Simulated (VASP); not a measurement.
A run of VASP 6.6.1 is set up as follows.

Contents of INCAR:

```
PREC = Accurate
ENCUT = 520
EDIFF = 1E-6
ISMEAR = 0
SIGMA = 0.1
LREAL = F
LASPH = T
NELM = 100
ALGO = Normal
ISIF = 2
LWAVE = F
LCHARG = F
GGA = PE
NBANDS = 18
```

File KPOINTS:

```
Automatic mesh
0
Gamma
  18 18 6
```

The input POSCAR:

```
HfSiF
1.0
    2.9684313765      0.0000000000      0.0000000000
   -1.4842156883      2.5707369815      0.0000000000
    0.0000000000      0.0000000000      8.2613284723
Hf Si F
1 1 1
Direct
    0.0000000000      0.0000000000      0.1199439950
    0.0000000000      0.0000000000      0.4404295247
    0.6666666667      0.3333333333      0.9413040903
```

Potentials or basis: VASP PAW PBE potentials, release 64 (Hf_pv, Si, F).

Run with:

```sh
$ cat potpaw_PBE.64/Hf_pv/POTCAR potpaw_PBE.64/Si/POTCAR potpaw_PBE.64/F/POTCAR > POTCAR
$ mpirun -np 1 vasp_std > vasp.out
```

Task: Estimate the pressure.

Result: -0.6 GPa.

Task: Predict the largest force.

Result: 0.154 eV/Å.

Forces on the atoms (eV/Å):
```
Hf   0.000  0.000 -0.154
Si   0.000  0.000  0.002
F    0.000  0.000  0.152
```

Caveat: an odd number of electrons without spin polarisation forces a metal; a magnetic or distorted state may lie lower.

The PBE single point behind this (3 atoms in its input) took 1.9 min of wall time on one MPI rank of Intel Xeon Platinum 8488C (Sapphire Rapids). The host was shared with other jobs.
